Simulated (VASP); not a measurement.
Na2Te2H:

```
Na Te H
1.0
     6.07842    0.00000    0.00000
     0.00000    6.07842    0.00000
     0.00000    0.00000    3.90159
Na Te H
2 2 1
Direct
  0.00000 0.50000 0.00000
  0.50000 0.00000 0.00000
  0.50000 0.50000 0.50000
  0.00000 0.00000 0.00000
  0.00000 0.00000 0.50000
```

The cell was generated, and may not be a known phase.

```yaml
Program: VASP 6.6.1
Task: relaxation of cell and atoms
Functional: PBE
Potentials_or_basis: VASP PAW PBE potentials, release 64 (Na_pv, Te, H)
Cutoff: 500 eV
k_mesh: 3 × 3 × 4
Occupations: gaussian, width 0.2 eV
Spin: no spin polarisation
```

At the start: pressure -0.7 GPa; volume 28.83 Å³/atom.

Question: Where does the relaxation end?

Answer: Over 3 steps the energy falls by 5.2 meV/atom and the volume is 27.81 Å³/atom (-3.5 %); space group P4/mmm (No. 123, to 0.1 Å) before and after.

The path:
```
step  energy change (eV)  largest force (eV/Å)  pressure (GPa)  volume (Å³)
   1              0.0000                0.0000           -0.69       144.15
   2             -0.0186                0.0000           -0.33       141.58
   3             -0.0261                0.0000            0.07       139.05
```

Final structure:
```cif
data_structure
_symmetry_space_group_name_H-M 'P 1'
_symmetry_Int_Tables_number 1
_cell_length_a 6.0608
_cell_length_b 6.0608
_cell_length_c 3.7852
_cell_angle_alpha 90.000
_cell_angle_beta 90.000
_cell_angle_gamma 90.000
_cell_volume 139.05
loop_
_atom_site_label
_atom_site_type_symbol
_atom_site_fract_x
_atom_site_fract_y
_atom_site_fract_z
_atom_site_occupancy
Na1 Na 0.00000 0.50000 0.00000 1
Na2 Na 0.50000 0.00000 0.00000 1
Te1 Te 0.50000 0.50000 0.50000 1
Te2 Te 0.00000 0.00000 0.00000 1
H1 H 0.00000 0.00000 0.50000 1
```

Caveat: the k points lie up to 0.41 Å⁻¹ apart in the final cell, too coarse for converged energies and pressures of a metal; an odd number of electrons without spin polarisation forces a metal; a magnetic or distorted state may lie lower.

Time and hardware: the PBE cell relaxation behind this (5 atoms in its input) took 59 s on one MPI rank of Intel Xeon (Emerald Rapids). Launch command: `mpirun -np 1 vasp_std > vasp.out`. The host was shared with other jobs.
